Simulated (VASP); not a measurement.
Here is a VASP 6.6.1 calculation.

Contents of INCAR:

```
SYSTEM = CsBr
ALGO = Normal
EDIFF = 1E-6
ENCUT = 500
GGA = PE
GGA_COMPAT = .FALSE.
ISIF = 2
ISMEAR = -1
LASPH = .TRUE.
LCHARG = .FALSE.
LREAL = .FALSE.
LWAVE = .FALSE.
NBANDS = 15
NELM = 120
PREC = Accurate
SIGMA = 0.1
```

The input KPOINTS:

```
k-points
0
G
  6 6 6
  0 0 0
```

Contents of POSCAR:

```
CsBr
1.0
    0.0000000000      3.5407950000      3.5407950000
    3.5407950000      0.0000000000      3.5407950000
    3.5407950000      3.5407950000      0.0000000000
Cs Br
1 1
Direct
    0.0000000000      0.0000000000      0.0000000000
    0.5000000000      0.5000000000      0.5000000000
```

Potentials or basis: VASP PAW PBE potentials, release 64 (Cs_sv, Br).

The run is started by

```sh
$ cat potpaw_PBE.64/Cs_sv/POTCAR potpaw_PBE.64/Br/POTCAR > POTCAR
$ mpirun -np 1 vasp_std > vasp.out
```

Estimate the pressure.

1.9 GPa.

What does it give for the band gap on the k mesh?

4.59 eV, indirect (the least direct gap lies 1.3 meV higher).

Caveat: spin-orbit coupling is left out, which moves the levels of the heavy elements. As with any semilocal functional, this PBE gap is likely too small.

The PBE single point behind this (2 atoms in its input) took 40 s of wall time on one MPI rank of Intel Xeon 8259CL. The host was shared with other jobs.
